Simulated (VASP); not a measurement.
# Zr in VASP: single point with PBE

Aim: the single point of Zr with PBE.

Everything below comes from runs of VASP 6.6.1. Logs are shortened: lines on timing, memory, paths and dates and some standing lists are left out, and cuts for length are marked.

### 1 The cell of the first run

The cell holds a slab with vacuum, 3 atoms: a = 3.097 Å, b = 3.097 Å, c = 22.375 Å, α = 90.00°, β = 90.00°, γ = 120.00°.

### 2 Single point, PBE

Contents of INCAR:

```
ALGO = Normal
DIPOL = 0.5 0.5 0.432
EDIFF = 1E-6
ENCUT = 400
GGA = PE
GGA_COMPAT = False
IDIPOL = 3
ISIF = 2
ISMEAR = 1
LASPH = True
LCHARG = True
LDIPOL = True
LELF = True
LREAL = False
LVACPOTAV = True
LVHAR = True
LWAVE = False
NBANDS = 25
NELM = 120
NELMDL = -8
PREC = Accurate
SIGMA = 0.1
```

Contents of KPOINTS:

```
k-points
0
Gamma
  12 12 1
```

Contents of POSCAR:

```
Zr
1.0
    3.0965760842      0.0000000000      0.0000000000
   -1.5482880421      2.6817135537      0.0000000000
    0.0000000000      0.0000000000     22.3752336195
Zr
3
Direct
    0.3333333333      0.6666666667      0.3128458956
    0.6666666667      0.3333333333      0.4268559314
    0.3333333333      0.6666666667      0.5550132379
```

Potentials or basis: VASP PAW PBE potentials, release 64 (Zr_sv).

Run with:

```bash
> cat potpaw_PBE.64/Zr_sv/POTCAR > POTCAR
> mpirun -np 1 vasp_std > vasp.out
```

OUTCAR:

```text
EDIFF = 1E-6
   ENCUT = 400
   GGA = PE
   ISIF = 2
   ISMEAR = 1
   LASPH = True
   LREAL = False
   NELM = 120
   NELMDL = -8
   PREC = Accurate

 ion  position               nearest neighbor table
   1  0.333  0.667  0.313-   2 3.12   2 3.12   2 3.12
   2  0.667  0.333  0.427-   1 3.12   1 3.12   1 3.12   3 3.38   3 3.38   3 3.38
   3  0.333  0.667  0.555-   2 3.38   2 3.38   2 3.38

  LATTYP: Found a hexagonal cell.
 ALAT       =     3.0965760842
 C/A-ratio  =     7.2257981109

  Lattice vectors:

 A1 = (   3.0965760842,   0.0000000000,   0.0000000000)
 A2 = (  -1.5482880421,   2.6817135537,   0.0000000000)
 A3 = (   0.0000000000,   0.0000000000,  22.3752336195)

Analysis of symmetry for initial positions (statically):
=====================================================================
 Subroutine PRICEL returns:
 Original cell was already a primitive cell.

 Routine SETGRP: Setting up the symmetry group for a
 hexagonal supercell.

 Subroutine GETGRP returns: Found  6 space group operations
 (whereof  6 operations were pure point group operations)
 out of a pool of 24 trial point group operations.

The static configuration has the point symmetry C_3v.

Analysis of symmetry for dynamics (positions and initial velocities):
=====================================================================
 Subroutine PRICEL returns:
 Original cell was already a primitive cell.

 Routine SETGRP: Setting up the symmetry group for a
 hexagonal supercell.

 Subroutine GETGRP returns: Found  6 space group operations
 (whereof  6 operations were pure point group operations)
 out of a pool of 24 trial point group operations.

The dynamic configuration has the point symmetry C_3v.

 Subroutine INISYM returns: Found  6 space group operations
 (whereof  6 operations are pure point group operations),
 and found     1 'primitive' translations

----------------------------------------------------------------------------------------

                                     Primitive cell

  volume of cell :     185.8068

  direct lattice vectors                    reciprocal lattice vectors
     3.096576084  0.000000000  0.000000000     0.322937326  0.186447952  0.000000000
    -1.548288042  2.681713554  0.000000000     0.000000000  0.372895904  0.000000000
     0.000000000  0.000000000 22.375233620     0.000000000  0.000000000  0.044692271

  length of vectors
     3.096576084  3.096576084 22.375233620     0.372895904  0.372895904  0.044692271

  position of ions in fractional coordinates (direct lattice)
     0.333333333  0.666666667  0.312845896
     0.666666667  0.333333333  0.426855931
     0.333333333  0.666666667  0.555013238

  ion indices of the primitive-cell ions
   primitive index   ion index
                 1           1
                 2           2
                 3           3

----------------------------------------------------------------------------------------

 KPOINTS: k-points

Automatic generation of k-mesh.
 Grid dimensions read from file:
 generate k-points for:   12   12    1

 Generating k-lattice:

  Cartesian coordinates                     Fractional coordinates (reciprocal lattice)
     0.026911444  0.015537329  0.000000000     0.083333333  0.000000000  0.000000000
     0.000000000  0.031074659  0.000000000     0.000000000  0.083333333  0.000000000
     0.000000000  0.000000000  0.044692271     0.000000000  0.000000000  1.000000000

  Length of vectors
     0.031074659  0.031074659  0.044692271

  Shift w.r.t. Gamma in fractional coordinates (k-lattice)
     0.000000000  0.000000000  0.000000000

 Subroutine IBZKPT returns following result:
 ===========================================

 Found     19 irreducible k-points:

 Following reciprocal coordinates:
            Coordinates               Weight
  0.000000  0.000000  0.000000      1.000000
  0.083333  0.000000  0.000000      6.000000
  0.166667  0.000000  0.000000      6.000000
  0.250000  0.000000  0.000000      6.000000
  0.333333  0.000000  0.000000      6.000000
  0.416667  0.000000  0.000000      6.000000
[... 11 lines left out ...]
  0.333333  0.250000  0.000000     12.000000
  0.333333  0.333333  0.000000      2.000000
   k-points           NKPTS =     19   k-points in BZ     NKDIM =     19   number of bands    NBANDS=     25
   number of dos      NEDOS =    301   number of ions     NIONS =      3
   total plane-waves  NPLWV =  60000
   dimension x,y,z NGX =    20 NGY =   20 NGZ =  150
   dimension x,y,z NGXF=    40 NGYF=   40 NGZF=  300
   ions per type =               3
   NGX,Y,Z   is equivalent  to a cutoff of  10.74, 10.74, 11.14 a.u.
   NGXF,Y,Z  is equivalent  to a cutoff of  21.47, 21.47, 22.29 a.u.
 SYSTEM =  unknown system
   PREC   = accura    normal or accurate (medium, high low for compatibility)
   ISTART =      0    job   : 0-new  1-cont  2-samecut
   ICHARG =      2    charge: 1-file 2-atom 10-const
   ISPIN  =      1    spin polarized calculation?
   LNONCOLLINEAR =      F non collinear calculations
   LSORBIT =      F    spin-orbit coupling
   LASPH  =      T    aspherical Exc in radial PAW
   ENCUT  =  400.0 eV  29.40 Ry    5.42 a.u.   5.05  5.05 36.49*2*pi/ulx,y,z
   NELM   =    120;   NELMIN=  2; NELMDL= -8     # of ELM steps
   EDIFF  = 0.1E-05   stopping-criterion for ELM
   LREAL  =      F    real-space projection
   EDIFFG = 0.1E-04   stopping-criterion for IOM
   NSW    =      0    number of steps for IOM
   IBRION =     -1    ionic relax: 0-MD 1-quasi-New 2-CG
   NFREE  =      0    steps in history (QN), initial steepest desc. (CG)
   ISIF   =      2    stress and relaxation
   ISYM   =      2    0-nonsym 1-usesym 2-fastsym
   POTIM  = 0.5000    time-step for ionic-motion
   TEBEG  =    0.0;   TEEND  =   0.0 temperature during run
   PSTRESS=    0.0 pullay stress
   NELECT =      36.0000    total number of electrons
   NUPDOWN=      -1.0000    fix difference up-down
   EMIN   =  10.00;   EMAX   =-10.00  energy-range for DOS
   EFERMI =   0.00;   METHOD = LEGACY
   ISMEAR =     1;   SIGMA  =   0.10  broadening in eV -4-tet -1-fermi 0-gaus
   EFERMI_NEDOS =   21; number of points for ismear=-14 and -15
   IALGO  =     38    algorithm
   IMIX   =      4    mixing-type and parameters
     AMIX     =   0.40;   BMIX     =  1.00
     AMIX_MAG =   1.60;   BMIX_MAG =  1.00
  volume/ion in A,a.u.               =      61.94       417.96
  Fermi-wavevector in a.u.,A,eV,Ry     =   0.947302  1.790141 12.209609  0.897381
  Thomas-Fermi vector in A             =   2.075382
   LORBIT       =      0    0 simple, 1 ext, 2 COOP (PROOUT), +10 PAW based schemes
   GGA     = PE    functional components
   LHFCALC =     F    Hartree Fock is set to
   AEXX    =    0.0000 exact exchange contribution
   IVDW    =     0    specifies the selected vdW correction
   LEPSILON=     F    determine dielectric tensor
   LRPA    =     F    only Hartree local field effects (RPA)
 non-spin polarized calculation
 Methfessel and Paxton  Order N= 1 SIGMA  =   0.10
  energy-cutoff  :      400.00
  volume of cell :      185.81
 maximum number of plane-waves:      3411
   NGX = 11   NGY = 11   NGZ = 73

 dipolmoment           0.000000      0.000000      0.023981 electrons x Angstroem

 number of electron      36.0000001 magnetization

 dipolmoment           0.000000      0.000000     -0.007788 electrons x Angstroem

 Free energy of the ion-electron system (eV)
  ---------------------------------------------------
  ext. energy  EPLUGINS =         0.00000000
  ---------------------------------------------------
  free energy    TOTEN  =       -23.70836935 eV

  energy without entropy =      -23.71001893  energy(sigma->0) =      -23.70891921

 E-fermi :   0.8314     XC(G=0):  -4.9566

 val. band max:        0.8077216629   @ k =   0.2500   0.0000   0.0000
 cond. band min:       0.8608761699   @ k =   0.2500   0.0833   0.0000
 fundamental gap:      0.0531545070
 Fermi energy:         0.8313747585

 k-point     1 :       0.0000    0.0000    0.0000
  band No.  band energies     occupation
      1     -47.9451      2.00000
      2     -47.9010      2.00000
      3     -47.6165      2.00000
      4     -26.2218      2.00000
      5     -26.0148      2.00000
      6     -25.4595      2.00000
[... 17 lines left out ...]
     24       2.3264     -0.00000
     25       2.3264     -0.00000

 k-point     2 :       0.0833    0.0000    0.0000
  band No.  band energies     occupation
      1     -47.9359      2.00000
      2     -47.8913      2.00000
      3     -47.6078      2.00000
      4     -26.2039      2.00000
      5     -26.0065      2.00000
      6     -25.5130      2.00000
[... 17 lines left out ...]
     24       2.2743     -0.00000
     25       2.5137     -0.00000

 k-point     3 :       0.1667    0.0000    0.0000
  band No.  band energies     occupation
      1     -47.9107      2.00000
      2     -47.8646      2.00000
      3     -47.5839      2.00000
      4     -26.1555      2.00000
      5     -25.9863      2.00000
      6     -25.6935      2.00000
[... 17 lines left out ...]
     24       2.8040     -0.00000
     25       3.0501      0.00000

 k-point     4 :       0.2500    0.0000    0.0000
  band No.  band energies     occupation
      1     -47.8759      2.00000
      2     -47.8279      2.00000
      3     -47.5510      2.00000
      4     -26.1028      2.00000
      5     -25.9762      2.00000
      6     -25.9328      2.00000
[... 17 lines left out ...]
     24       3.3896      0.00000
     25       3.5622      0.00000
[... 337 lines left out ...]
 k-point    17 :       0.2500    0.2500    0.0000
  band No.  band energies     occupation
      1     -47.8058      2.00000
      2     -47.7536      2.00000
      3     -47.4846      2.00000
      4     -26.2478      2.00000
      5     -26.2250      2.00000
      6     -26.0809      2.00000
[... 17 lines left out ...]
     24       3.5347      0.00000
     25       3.9745      0.00000

 k-point    18 :       0.3333    0.2500    0.0000
  band No.  band energies     occupation
      1     -47.7928      2.00000
      2     -47.7398      2.00000
      3     -47.4723      2.00000
      4     -26.2540      2.00000
      5     -26.2375      2.00000
      6     -26.0804      2.00000
[... 17 lines left out ...]
     24       4.0076      0.00000
     25       4.1184      0.00000

 k-point    19 :       0.3333    0.3333    0.0000
  band No.  band energies     occupation
      1     -47.7881      2.00000
      2     -47.7348      2.00000
      3     -47.4678      2.00000
      4     -26.1536      2.00000
      5     -26.1318      2.00000
      6     -26.1112      2.00000
[... 17 lines left out ...]
     24       4.0003      0.00000
     25       4.1036      0.00000

------------------------ aborting loop because EDIFF is reached ----------------------------------------

  FORCE on cell =-STRESS in cart. coord.  units (eV):
  Direction    XX          YY          ZZ          XY          YZ          ZX
  --------------------------------------------------------------------------------------
  -------------------------------------------------------------------------------------
  Total        0.0776535      0.0776535     -1.5671505      0.0000000      0.0000000     -0.0000000
  in kB        0.6695910      0.6695910    -13.5132427      0.0000000      0.0000000     -0.0000000
  external PRESSURE =      -4.0580202 kB  Pullay stress =       0.0000000 kB

 VOLUME and BASIS-vectors are now :
 -----------------------------------------------------------------------------
  energy-cutoff  :      400.00
  volume of cell :      185.81
      direct lattice vectors                 reciprocal lattice vectors
     3.096576084  0.000000000  0.000000000     0.322937326  0.186447952  0.000000000
    -1.548288042  2.681713554  0.000000000     0.000000000  0.372895904  0.000000000
     0.000000000  0.000000000 22.375233620     0.000000000  0.000000000  0.044692271

 POSITION                                       TOTAL-FORCE (eV/Angst)
 -----------------------------------------------------------------------------------
     -0.00000      1.78781      7.00000        -0.000000      0.000000     -0.070020
      1.54829      0.89390      9.55100        -0.000000     -0.000000      0.637910
     -0.00000      1.78781     12.41855         0.000000     -0.000000     -0.567890
 -----------------------------------------------------------------------------------
    total drift:                                0.000000     -0.000000     -0.000290

  FREE ENERGIE OF THE ION-ELECTRON SYSTEM (eV)
  ---------------------------------------------------
  free  energy   TOTEN  =       -23.7083693452 eV

  energy  without entropy=      -23.7100189346  energy(sigma->0) =      -23.70891921

 vacuum level on the upper side and lower side of the slab         4.884         5.054
```

Wall time 2.6 min (1 thread of Intel Xeon 8481C, shared host); peak memory 0.24 GiB.

What came out:

- Free energy: -23.7084 eV
- Largest force: 0.638 eV/Å
- Band gap on the k mesh: zero (bands 18 and 19 overlap by 0.45 eV)

Forces in eV/Å, atoms in the order of the input:
```
Zr   0.000  0.000 -0.070
Zr   0.000  0.000  0.638
Zr   0.000  0.000 -0.568
```

The gap in the log of VASP goes by the Fermi energy; the results here count the filled bands.